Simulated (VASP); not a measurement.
# Mg2ZrSi2: single point with HSE06

Mg2ZrSi2:

```xyz
5
Lattice="4.0805 0.0000 0.0000 0.0000 4.0805 0.0000 0.0000 0.0000 5.5350" Properties=species:S:1:pos:R:3 pbc="T T T"
Mg    0.0000    2.0402    2.7675
Mg    2.0402    0.0000    2.7675
Si    2.0402    2.0402    1.3284
Si    2.0402    2.0402    4.2066
Zr    0.0000    0.0000    0.0000
```

```
Program             : VASP 6.6.1
Task                : single point
Functional          : HSE06
Potentials or basis : VASP PAW PBE potentials, release 64 (Mg, Si, Zr_sv)
Cutoff              : 520 eV
k mesh              : 3 × 3 × 2
Occupations         : methfessel-paxton, width 0.057 eV
Spin                : no spin polarisation
```

```json
{
  "Pressure": "0.0 GPa",
  "Largest force": "3.814 eV/Å",
  "Band gap on the k mesh": "zero (bands 12 and 13 overlap by 0.92 eV)"
}
```

Forces on the atoms (eV/Å):
```
Mg   0.000  0.000  0.000
Mg   0.000  0.000  0.000
Si   0.000  0.000 -3.814
Si   0.000  0.000  3.814
Zr   0.000  0.000  0.000
```

Stress tensor (GPa, compression positive):
```
-1.04  0.00  0.00
 0.00 -1.04  0.00
 0.00  0.00  2.12
```

Levels at points of the mesh, in eV from the Fermi level:
| k point | band 10 | band 11 | band 12 | band 13 | band 14 | band 15 |
| --- | --- | --- | --- | --- | --- | --- |
| (0.00, 0.00, 0.00) | -1.55 | -1.55 | -0.92 | -0.92 | 1.25 | 3.12 |
| (0.00, 0.00, 0.50) | -1.34 | -0.94 | -0.94 | -0.47 | 0.42 | 1.31 |

Wall time 3.6 min on 1 thread of Intel(R) Xeon(R) Processor (Emerald Rapids), with other jobs on the host, peak memory 0.31 GiB.

Caveat: the k points lie up to 0.57 Å⁻¹ apart, too coarse for converged energies and pressures of a metal; the PAW data sets were made with another functional, which shifts forces and pressure a little.
